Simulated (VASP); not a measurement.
Input of a VASP 6.6.1 run:

The input INCAR:

```
PREC = Accurate
ENCUT = 600
EDIFF = 1E-7
ISMEAR = 0
SIGMA = 0.2
LREAL = False
LASPH = True
NELM = 80
ALGO = Normal
ISIF = 3
LWAVE = False
LCHARG = False
GGA = PE
IBRION = 2
NSW = 36
EDIFFG = -0.08
```

File KPOINTS:

```
regular mesh
0
Gamma
  7 7 6
```

Contents of POSCAR:

```
B2C
1.0
    1.7394835600     -2.6236040800      0.0000000000
    1.7394835600      2.6236040800      0.0000000000
    0.0000000000      0.0000000000      3.4140481400
B C
2 1
Direct
    0.5000000000      0.5000000000      0.2609531300
    0.5000000000      0.5000000000      0.7390468700
    0.0000000000      0.0000000000      0.5000000000
```

Potentials or basis: VASP PAW PBE potentials, release 64 (B, C).

Launch:

```bash
$ cat potpaw_PBE.64/B/POTCAR potpaw_PBE.64/C/POTCAR > POTCAR
$ mpirun -np 1 vasp_std > vasp.out
```

Task: Predict the relaxed volume.

Result: 10.78 Å³/atom.

Task: Estimate the band gap on the k mesh.

Result: Zero (bands 5 and 6 overlap by 1.07 eV).

Task: What does it give for the space group after relaxing (to 0.1 Å)?

Result: Cmmm (No. 65).

Stress tensor (GPa, compression positive):
```
 0.51  0.00  0.00
 0.00 -0.16  0.00
 0.00  0.00 -0.89
```

Caveat: a cell axis changed by over 15 % at a fixed basis, so the end point is rough.

The PBE cell relaxation behind this (3 atoms in its input) took 2 min (wall time) on one MPI rank of Intel Xeon 8481C. The host was shared, so the time is rough.
